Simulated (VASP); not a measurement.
MgSn2N2: single point with PBE

The system is MgSn2N2.

```xyz
5
Lattice="-2.9449 3.0333 3.1169 2.9449 -3.0333 3.1169 2.9449 3.0333 -3.1169" Properties=species:S:1:pos:R:3 pbc="T T T"
Mg    0.0000    0.0000    3.1169
Sn    2.9449    0.0000    0.0000
Sn    0.0000    3.0333    0.0000
N     0.0000    0.0000    5.6565
N     0.0000    0.0000    0.5773
```

The cell was generated, and may not be a known phase.

* Program: VASP 6.6.1
* Task: single point
* Functional: PBE
* Potentials or basis: VASP PAW PBE potentials, release 64 (Mg, Sn_d, N)
* Cutoff: 600 eV
* k mesh: 3 × 3 × 3
* Occupations: gaussian, width 0.15 eV
* Spin: no spin polarisation
* Dipole correction: no
* Further INCAR settings: ALGO = Normal; EDIFF = 1e-06; NBANDS = 28

```yaml
Pressure: 0.4 GPa
Largest_force: 0.844 eV/Å
Band_gap_on_the_k_mesh: zero (bands 20 and 21 overlap by 0.10 eV)
```

Forces in eV/Å, atoms in the order of the input:
```
Mg   0.000  0.000  0.000
Sn   0.000  0.000  0.000
Sn   0.000  0.000  0.000
N    0.000  0.000 -0.844
N    0.000  0.000  0.844
```

Stress tensor (GPa, compression positive):
```
 0.32  0.00  0.00
 0.00 -0.22  0.00
 0.00  0.00  0.99
```

Levels at points of the mesh, in eV from the Fermi level:
```csv
k point,band 16,band 17,band 18,band 19,band 20,band 21,band 22,band 23,band 24,band 25
"(0.00, 0.00, 0.00)",-6.32,-4.61,-1.97,-0.78,-0.72,0.00,0.02,1.63,1.70,1.95
```

It took 35 s on 1 thread of Intel Xeon 8481C, on a shared host, peak memory 0.26 GiB.

Caveat: the k points lie up to 0.49 Å⁻¹ apart; the standard files for N, O and F lose accuracy on very short bonds; semilocal functionals underestimate gaps, and a narrow one can read as zero; spin-orbit coupling is left out, which moves the levels of the heavy elements.
